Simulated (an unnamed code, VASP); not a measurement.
## Two plane-wave programs on HfZrTe4

INCAR

```
SYSTEM = HfZrTe4
ALGO = Normal
EDIFF = 1E-6
EDIFFG = -0.01
ENCUT = 600
GGA = PE
IBRION = 2
ISIF = 3
ISMEAR = 0
LASPH = .True.
LCHARG = .False.
LREAL = .False.
LWAVE = .False.
NELM = 60
NSW = 100
PREC = Accurate
SIGMA = 0.1
```

The input KPOINTS:

```
k-points
0
Gamma
  12 12 4
  0 0 0
```

POSCAR

```
HfZrTe4
1.0
    3.9725303000      0.0000000000      0.0000000000
   -1.9862652000      3.4403122000      0.0000000000
    0.0000000000      0.0000000000     14.2522910000
Zr Hf Te
1 1 4
Direct
    0.0000000000      0.0000000000      0.0000000000
    0.0000000000      0.0000000000      0.5000000000
    0.3333333000      0.6666667000      0.1263790000
    0.3333333000      0.6666667000      0.6244570000
    0.6666667000      0.3333333000      0.3755430000
    0.6666667000      0.3333333000      0.8736210000
```

Input for the unnamed code:

```yaml
crystal:
  lattice:
    - [3.9725303, 0.0, 0.0]
    - [-1.9862652, 3.4403122, 0.0]
    - [0.0, 0.0, 14.252291]
  atoms:
    - { symbol: Zr, position: [0.0, 0.0, 0.0] }
    - { symbol: Hf, position: [0.0, 0.0, 0.5] }
    - { symbol: Te, position: [0.3333333, 0.6666667, 0.126379] }
    - { symbol: Te, position: [0.3333333, 0.6666667, 0.624457] }
    - { symbol: Te, position: [0.6666667, 0.3333333, 0.375543] }
    - { symbol: Te, position: [0.6666667, 0.3333333, 0.873621] }
basis:
  ecutwfc: 420
kpoints:
  mp_grid: { grid: [12, 12, 4] }
hamiltonian:
  xc: pbe
scf:
  occupations: { method: gaussian, width: 0.1 }
output:
  forces: true
  stress: true
  eigenvalues: true
relax:
  adjacent_minimum: "off"
  f_tol: 0.01
  max_steps: 80
  cell: { stress_tol: 0.05 }
```

Alike in both runs: task relaxation of cell and atoms; functional PBE; k mesh 12 × 12 × 4; occupations gaussian, width 0.1 eV; no spin polarisation.

```csv
,VASP,unnamed code
version,VASP 6.6.1,unnamed code
potentials or method,"VASP PAW PBE potentials, release 64 (Zr_sv, Hf_pv, Te)","scalar-relativistic, plane waves, PAW"
plane-wave cutoff (eV),600,420
valence electrons in the cell,46,102
```

VASP gave:

```
gap on the k mesh at the Fermi level, each at its own relaxed structure (eV)  : none
relaxed volume (Å³/atom)                                                      : 32.42
relaxed length of the cell vector where the two differ most in proportion (Å) : 3.969
```

Question: Estimate the unnamed code's values.

Answer: gap on the k mesh at the Fermi level, each at its own relaxed structure (eV): none; relaxed volume (Å³/atom): 32.46; relaxed length of the cell vector where the two differ most in proportion (Å): 3.973.

A gap of «none» marks a metal or a gap that the smearing closes. VASP's potentials hold 46 valence electrons a cell and the unnamed code's 102, so a difference there can come from the potentials and not from the codes.

Neither program's run includes spin-orbit coupling.

How long it took:

|  | unnamed code | VASP |
| --- | --- | --- |
| wall time | 44 s | not given |
| run on | 4 threads | 1 core |
| processor | Arm Neoverse N1 | AMD EPYC 7R13 |
| launch command | `dft run input.yaml --threads 4 --pin off --max-ram 8192MiB --backend cpu --events-out ev --progress --plain --runs-dir out` | `mpirun -np 1 vasp_std > vasp.out` |

Each run was timed once on a shared host, so it is rough. The unnamed code's time covers its whole relaxation, of 2 steps. The unnamed code was a development build.
